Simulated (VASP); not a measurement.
BeTe2:

```
Be Te
1.0
     4.22452    0.00000    0.00000
    -2.11226    3.65854    0.00000
     0.00000    0.00000    4.56068
Be Te
1 2
Direct
  0.00000 0.00000 0.00000
  0.33333 0.66667 0.50000
  0.66667 0.33333 0.50000
```

The cell was generated, and may not be a known phase.

| Item | Value |
| --- | --- |
| Program | VASP 6.6.1 |
| Task | relaxation of cell and atoms |
| Functional | PBE |
| Potentials or basis | VASP PAW PBE potentials, release 64 (Be, Te) |
| Cutoff | 600 eV |
| k mesh | 5 × 5 × 4 |
| Occupations | gaussian, width 0.2 eV |
| Spin | no spin polarisation |

At the start: pressure 38.3 GPa; volume 23.50 Å³/atom.

Problem. How do energy, volume and symmetry change on relaxing?

Solution. Over 16 steps the energy falls by 1714.4 meV/atom and the volume is 25.31 Å³/atom (+7.7 %); space group P6/mmm (No. 191, to 0.1 Å) before and after.

The path:
```
step  energy change (eV)  largest force (eV/Å)  pressure (GPa)  volume (Å³)
   1              0.0000                0.0000           38.30        70.49
   2             -2.8418                0.0000           -5.97       137.24
   3             -4.0663                0.0000           -1.72       100.94
   4             -4.0664                0.0000           -1.49       100.29
   5             -4.1711                0.0000           -1.53        96.43
   6             -4.5431                0.0000           -1.12        84.88
   7             -4.1823                0.0000           17.96        61.92
   8             -4.6470                0.0000           -0.49        81.43
   9             -4.9997                0.0000            3.98        71.66
  10             -4.9006                0.0000            9.11        66.79
  11             -5.0166                0.0000            4.97        70.45
  12             -5.0486                0.0000            5.21        70.04
  13             -5.0490                0.0000            5.27        69.97
  14             -5.0806                0.0000            4.18        71.04
  15             -5.1359                0.0000            1.31        74.30
  16             -5.1431                0.0000            0.10        75.94
```

Final structure:
```yaml
crystal:
  lattice:
    - [5.27797, 0.00000, 0.00000]
    - [-2.63899, 4.57086, 0.00000]
    - [0.00000, 0.00000, 3.14765]
  atoms:
    - { symbol: Be, position: [0.00000, 0.00000, 0.00000] }
    - { symbol: Te, position: [0.33333, 0.66667, 0.50000] }
    - { symbol: Te, position: [0.66667, 0.33333, 0.50000] }
```

Caveat: a cell axis changed by over 15 % at a fixed basis, so the end point is rough.

The PBE cell relaxation behind this (3 atoms in its input) needed 3.9 min on one MPI rank of Intel Xeon 8481C. Command: `mpirun -np 1 vasp_std > vasp.out`. The host was shared, so the time is rough.
